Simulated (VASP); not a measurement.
# Sn (P6/mmm) in VASP: single point with PBEsol

Aim: the single point of Sn with PBEsol.

Program: VASP 6.6.1. These are calculated values, not measurements. Logs are shortened: lines on timing, memory, paths and dates and some standing lists are left out, and cuts for length are marked.

### Step 1. The cell of the first run

It takes space group P6/mmm (No. 191, hexagonal). Conventional cell: a = 4.330 Å, b = 4.330 Å, c = 6.560 Å, α = 90.00°, β = 90.00°, γ = 120.00°. Sn (site symmetry 6/mmm) has 6 Sn at 4.33 Å within 5.7 Å.

### Step 2. Single point, PBEsol

INCAR

```
ALGO = Normal
EDIFF = 1E-6
ENCUT = 500
GGA = PS
GGA_COMPAT = False
ISIF = 2
ISMEAR = -1
LASPH = True
LCHARG = False
LREAL = False
LWAVE = False
NBANDS = 13
NELM = 120
PREC = Accurate
SIGMA = 0.1
```

KPOINTS

```
k-points
0
Gamma
  6 6 4
```

POSCAR

```
Sn
1.0
    4.3298100000      0.0000000000      0.0000000000
   -2.1649050000      3.7497250000      0.0000000000
    0.0000000000      0.0000000000      6.5599050000
Sn
1
Direct
    0.0000000000      0.0000000000      0.5000000000
```

Potentials or basis: VASP PAW PBE potentials, release 64 (Sn_d).

Started as:

```console
$ cat potpaw_PBE.64/Sn_d/POTCAR > POTCAR
$ mpirun -np 1 vasp_std > vasp.out
```

OUTCAR:

```text
EDIFF = 1E-6
   ENCUT = 500
   GGA = PS
   ISIF = 2
   ISMEAR = -1
   LASPH = True
   LREAL = False
   NELM = 120
   PREC = Accurate

 ion  position               nearest neighbor table
   1  0.000  0.000  0.500-

  LATTYP: Found a hexagonal cell.
 ALAT       =     4.3298100000
 C/A-ratio  =     1.5150560879

  Lattice vectors:

 A1 = (   4.3298100000,   0.0000000000,   0.0000000000)
 A2 = (  -2.1649050000,   3.7497250000,   0.0000000000)
 A3 = (   0.0000000000,   0.0000000000,   6.5599050000)

Analysis of symmetry for initial positions (statically):
=====================================================================
 Subroutine PRICEL returns:
 Original cell was already a primitive cell.

 Routine SETGRP: Setting up the symmetry group for a
 hexagonal supercell.

 Subroutine GETGRP returns: Found 24 space group operations
 (whereof 24 operations were pure point group operations)
 out of a pool of 24 trial point group operations.

The static configuration has the point symmetry D_6h.

Analysis of symmetry for dynamics (positions and initial velocities):
=====================================================================
 Subroutine PRICEL returns:
 Original cell was already a primitive cell.

 Routine SETGRP: Setting up the symmetry group for a
 hexagonal supercell.

 Subroutine GETGRP returns: Found 24 space group operations
 (whereof 24 operations were pure point group operations)
 out of a pool of 24 trial point group operations.

The dynamic configuration has the point symmetry D_6h.

 Subroutine INISYM returns: Found 24 space group operations
 (whereof 24 operations are pure point group operations),
 and found     1 'primitive' translations

----------------------------------------------------------------------------------------

                                     Primitive cell

  volume of cell :     106.5040

  direct lattice vectors                    reciprocal lattice vectors
     4.329810000  0.000000000  0.000000000     0.230957017  0.133343112  0.000000000
    -2.164905000  3.749725000  0.000000000     0.000000000  0.266686224  0.000000000
     0.000000000  0.000000000  6.559905000     0.000000000  0.000000000  0.152441232

  length of vectors
     4.329810000  4.329809607  6.559905000     0.266686199  0.266686224  0.152441232

  position of ions in fractional coordinates (direct lattice)
     0.000000000  0.000000000  0.500000000

  ion indices of the primitive-cell ions
   primitive index   ion index
                 1           1

----------------------------------------------------------------------------------------

 KPOINTS: k-points

Automatic generation of k-mesh.
 Grid dimensions read from file:
 generate k-points for:    6    6    4

 Generating k-lattice:

  Cartesian coordinates                     Fractional coordinates (reciprocal lattice)
     0.038492836  0.022223852  0.000000000     0.166666667 -0.000000000  0.000000000
     0.000000000  0.044447704  0.000000000     0.000000000  0.166666667  0.000000000
     0.000000000  0.000000000  0.038110308     0.000000000  0.000000000  0.250000000

  Length of vectors
     0.044447700  0.044447704  0.038110308

  Shift w.r.t. Gamma in fractional coordinates (k-lattice)
     0.000000000  0.000000000  0.000000000

 Subroutine IBZKPT returns following result:
 ===========================================

 Found     21 irreducible k-points:

 Following reciprocal coordinates:
            Coordinates               Weight
  0.000000  0.000000  0.000000      1.000000
  0.166667  0.000000  0.000000      6.000000
  0.333333  0.000000  0.000000      6.000000
  0.500000  0.000000  0.000000      3.000000
  0.166667  0.166667  0.000000      6.000000
  0.333333  0.166667  0.000000     12.000000
[... 13 lines left out ...]
  0.333333  0.166667  0.500000     12.000000
  0.333333  0.333333  0.500000      2.000000
   k-points           NKPTS =     21   k-points in BZ     NKDIM =     21   number of bands    NBANDS=     13
   number of dos      NEDOS =    301   number of ions     NIONS =      1
   total plane-waves  NPLWV =  49152
   dimension x,y,z NGX =    32 NGY =   32 NGZ =   48
   dimension x,y,z NGXF=    64 NGYF=   64 NGZF=   96
   ions per type =               1
   NGX,Y,Z   is equivalent  to a cutoff of  12.29, 12.29, 12.16 a.u.
   NGXF,Y,Z  is equivalent  to a cutoff of  24.57, 24.57, 24.33 a.u.
 SYSTEM =  unknown system
   PREC   = accura    normal or accurate (medium, high low for compatibility)
   ISTART =      0    job   : 0-new  1-cont  2-samecut
   ICHARG =      2    charge: 1-file 2-atom 10-const
   ISPIN  =      1    spin polarized calculation?
   LNONCOLLINEAR =      F non collinear calculations
   LSORBIT =      F    spin-orbit coupling
   LASPH  =      T    aspherical Exc in radial PAW
   ENCUT  =  500.0 eV  36.75 Ry    6.06 a.u.   7.89  7.89 11.96*2*pi/ulx,y,z
   NELM   =    120;   NELMIN=  2; NELMDL= -5     # of ELM steps
   EDIFF  = 0.1E-05   stopping-criterion for ELM
   LREAL  =      F    real-space projection
[... 7 lines left out ...]
   TEBEG  =    0.0;   TEEND  =   0.0 temperature during run
   PSTRESS=    0.0 pullay stress
   NELECT =      14.0000    total number of electrons
   NUPDOWN=      -1.0000    fix difference up-down
   EMIN   =  10.00;   EMAX   =-10.00  energy-range for DOS
   EFERMI =   0.00;   METHOD = LEGACY
   ISMEAR =    -1;   SIGMA  =   0.10  broadening in eV -4-tet -1-fermi 0-gaus
   EFERMI_NEDOS =   21; number of points for ismear=-14 and -15
   IALGO  =     38    algorithm
   IMIX   =      4    mixing-type and parameters
     AMIX     =   0.40;   BMIX     =  1.00
     AMIX_MAG =   1.60;   BMIX_MAG =  1.00
  volume/ion in A,a.u.               =     106.50       718.72
  Fermi-wavevector in a.u.,A,eV,Ry     =   0.832394  1.572996  9.427200  0.692880
  Thomas-Fermi vector in A             =   1.945442
   LORBIT       =      0    0 simple, 1 ext, 2 COOP (PROOUT), +10 PAW based schemes
   GGA     = PS    functional components
   LHFCALC =     F    Hartree Fock is set to
   AEXX    =    0.0000 exact exchange contribution
   IVDW    =     0    specifies the selected vdW correction
   LEPSILON=     F    determine dielectric tensor
   LRPA    =     F    only Hartree local field effects (RPA)
 non-spin polarized calculation
  energy-cutoff  :      500.00
  volume of cell :      106.50
 maximum number of plane-waves:      2730
 NGX is ok and might be reduce to    32
   NGX = 15   NGY = 15   NGZ = 23

 number of electron      13.9999994 magnetization

 Free energy of the ion-electron system (eV)
  ---------------------------------------------------
  ext. energy  EPLUGINS =         0.00000000
  ---------------------------------------------------
  free energy    TOTEN  =        -2.04548758 eV

  energy without entropy =       -1.98476773  energy(sigma->0) =       -2.01512765

 E-fermi :  -0.8966     XC(G=0):  -5.0334

 val. band max:       -0.9689530571   @ k =   0.1667   0.1667   0.5000
 cond. band min:      -0.8511590362   @ k =   0.1667   0.1667   0.2500
 fundamental gap:      0.1177940209
 Fermi energy:        -0.8965803500

 k-point     1 :       0.0000    0.0000    0.0000
  band No.  band energies     occupation
      1     -22.8421      2.00000
      2     -22.8085      2.00000
      3     -22.8085      2.00000
      4     -22.7260      2.00000
      5     -22.7260      2.00000
      6      -8.1195      2.00000
      7      -1.2111      1.91747
      8       1.7409      0.00000
      9       1.7409      0.00000
     10       2.0780      0.00000
     11       5.2479      0.00000
     12       7.5145      0.00000
     13       7.5145      0.00000

 k-point     2 :       0.1667    0.0000    0.0000
  band No.  band energies     occupation
      1     -22.8408      2.00000
      2     -22.8094      2.00000
      3     -22.8087      2.00000
      4     -22.7260      2.00000
      5     -22.7236      2.00000
      6      -7.9377      2.00000
      7      -1.0027      1.48600
      8       0.3320      0.00001
      9       1.4330      0.00000
     10       2.4737      0.00000
     11       5.7336      0.00000
     12       6.8264      0.00000
     13       7.0575      0.00000

 k-point     3 :       0.3333    0.0000    0.0000
  band No.  band energies     occupation
      1     -22.8385      2.00000
      2     -22.8111      2.00000
      3     -22.8092      2.00000
      4     -22.7259      2.00000
      5     -22.7188      2.00000
      6      -7.4991      2.00000
      7      -1.4230      1.98971
      8      -0.4878      0.03299
      9       0.9408      0.00000
     10       3.3073      0.00000
     11       4.8309      0.00000
     12       5.0932      0.00000
     13       6.8905      0.00000
[... 257 lines left out ...]
 k-point    20 :       0.3333    0.1667    0.5000
  band No.  band energies     occupation
      1     -22.8373      2.00000
      2     -22.8115      2.00000
      3     -22.8098      2.00000
      4     -22.7244      2.00000
      5     -22.7181      2.00000
      6      -7.2219      2.00000
      7      -1.7849      1.99972
      8      -0.4088      0.01511
      9      -0.1134      0.00079
     10       3.5183      0.00000
     11       5.4055      0.00000
     12       6.0223      0.00000
     13       7.0084      0.00000

 k-point    21 :       0.3333    0.3333    0.5000
  band No.  band energies     occupation
      1     -22.8366      2.00000
      2     -22.8110      2.00000
      3     -22.8110      2.00000
      4     -22.7207      2.00000
      5     -22.7207      2.00000
      6      -7.0778      2.00000
      7      -1.3508      1.97892
      8      -1.3508      1.97892
      9      -0.1843      0.00161
     10       4.0192      0.00000
     11       4.0192      0.00000
     12       7.2821      0.00000
     13       8.1410      0.00000

------------------------ aborting loop because EDIFF is reached ----------------------------------------

  FORCE on cell =-STRESS in cart. coord.  units (eV):
  Direction    XX          YY          ZZ          XY          YZ          ZX
  --------------------------------------------------------------------------------------
  -------------------------------------------------------------------------------------
  Total       -3.0867847     -3.0867839     -0.1243774      0.0000000     -0.0000000      0.0000000
  in kB      -46.4356050    -46.4355937     -1.8710541      0.0000000     -0.0000000      0.0000000
  external PRESSURE =     -31.5807510 kB  Pullay stress =       0.0000000 kB

 VOLUME and BASIS-vectors are now :
 -----------------------------------------------------------------------------
  energy-cutoff  :      500.00
  volume of cell :      106.50
      direct lattice vectors                 reciprocal lattice vectors
     4.329810000  0.000000000  0.000000000     0.230957017  0.133343112  0.000000000
    -2.164905000  3.749725000  0.000000000     0.000000000  0.266686224  0.000000000
     0.000000000  0.000000000  6.559905000     0.000000000  0.000000000  0.152441232

 POSITION                                       TOTAL-FORCE (eV/Angst)
 -----------------------------------------------------------------------------------
      0.00000      0.00000      3.27995        -0.000000      0.000000      0.000000
 -----------------------------------------------------------------------------------
    total drift:                                0.000000     -0.000000      0.000000

  FREE ENERGIE OF THE ION-ELECTRON SYSTEM (eV)
  ---------------------------------------------------
  free  energy   TOTEN  =        -2.0454875823 eV

  energy  without entropy=       -1.9847677257  energy(sigma->0) =       -2.01512765
```

Wall time 34 s (1 thread of Intel Xeon 8259CL, shared host); peak memory 0.2 GiB.

What came out:

* Free energy: -2.0455 eV
* Pressure: -3.2 GPa
* Band gap on the k mesh: zero (band 7 reaches -0.83 eV, above the bottom of band 8 at -1.39 eV)

Stress tensor (GPa, compression positive):
```
-4.64  0.00  0.00
 0.00 -4.64  0.00
 0.00  0.00 -0.19
```

Levels at points of the mesh, in eV from the Fermi level:
```tsv
k point	band 4	band 5	band 6	band 7	band 8	band 9	band 10	band 11
(0.00, 0.00, 0.00)	-21.83	-21.83	-7.22	-0.31	2.64	2.64	2.97	6.14
(0.50, 0.00, 0.00)	-21.83	-21.82	-6.32	-1.29	0.75	1.63	4.96	5.18
(0.00, 0.00, 0.50)	-21.83	-21.83	-7.21	-0.71	2.65	2.65	5.10	5.56
(0.50, 0.00, 0.50)	-21.83	-21.82	-6.31	-1.25	0.51	1.65	4.05	5.39
```

Caveat: the PAW data sets were made with another functional, which shifts forces and pressure a little; spin-orbit coupling is left out, which moves the levels of the heavy elements.
